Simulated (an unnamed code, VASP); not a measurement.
**SiO2 in VASP and in the unnamed code**

The input INCAR:

```
ALGO = Normal
DIPOL = 0.5 0.5 0.500
EDIFF = 1E-7
EDIFFG = -0.04
ENCUT = 520
GGA = PE
GGA_COMPAT = False
IBRION = 2
IDIPOL = 3
ISIF = 2
ISMEAR = 0
IVDW = 12
LASPH = True
LCHARG = False
LDIPOL = True
LREAL = False
LWAVE = False
NELM = 120
NELMDL = -8
NELMIN = 4
NSW = 60
PREC = Accurate
SIGMA = 0.05
```

File KPOINTS:

```
k-points
0
Gamma
  12 12 1
```

The input POSCAR:

```
SiO2
1.0
    2.6144843921      0.0000000000      0.0000000000
   -1.3072421960      2.2642099013      0.0000000000
    0.0000000000      0.0000000000     19.1731837164
Si O
1 2
Direct
    0.0000000000      0.0000000000      0.5000001954
    0.3333333333      0.6666666667      0.5566724793
    0.3333333333      0.6666666667      0.4433275207
```

Input for the unnamed code:

```yaml
crystal:
  lattice:
    - [2.6144843921, 0.0, 0.0]
    - [-1.307242196, 2.2642099013, 0.0]
    - [0.0, 0.0, 19.1731837164]
  atoms:
    - { symbol: Si, position: [0.0, 0.0, 0.5000001954] }
    - { symbol: O, position: [0.3333333333, 0.6666666667, 0.5566724793] }
    - { symbol: O, position: [0.3333333333, 0.6666666667, 0.4433275207] }
basis:
  ecutwfc: 420.0
  fft_grid_basis: typed
kpoints:
  mp_grid: { grid: [12, 12, 1] }
hamiltonian:
  xc: pbe
  dispersion: d3bj
scf:
  occupations: { method: gaussian, width: 0.05 }
output:
  forces: true
  eigenvalues: true
efield:
  axis: 3
  dipole_correction: true
  ramp_width: 0.04
relax:
  adjacent_minimum: "off"
  f_tol: 0.04
  max_steps: 40
```

Alike in both runs: task relaxation of the atoms; functional PBE; dispersion D3(BJ); k mesh 12 × 12 × 1; occupations gaussian, width 0.05 eV; no spin polarisation.

|  | VASP | unnamed code |
| --- | --- | --- |
| version | VASP 6.6.1 | unnamed code |
| potentials or method | VASP PAW PBE potentials, release 64 (Si, O), cutoff 520 eV | scalar-relativistic, plane waves, PAW |
| valence electrons in the cell | 16 | 16 |

The unnamed code gave:

```
gap on the k mesh at the Fermi level, each at its own relaxed structure (eV) : 3.42
```

**Question.** Which values does VASP return?

**Answer.** gap on the k mesh at the Fermi level, each at its own relaxed structure (eV): 3.37.

Noted on VASP's run: the relaxation stopped at its first step, so nothing moved.

Cost of the runs:

|  | VASP | unnamed code |
| --- | --- | --- |
| wall time | not given | 7.8 s |
| run on | 1 core | 1 thread |
| processor | AMD EPYC 7R13 | Arm Neoverse V2 |
| launch command | `mpirun -np 1 vasp_std > vasp.out` | `dft run input.yaml --threads 1 --pin off --max-ram 2211MiB --backend cpu --events-out ev --progress --plain --runs-dir out` |

Each run was timed once on a host shared with other jobs, which can slow it. The unnamed code's time covers its whole relaxation, of 2 steps. The unnamed code was a development build.
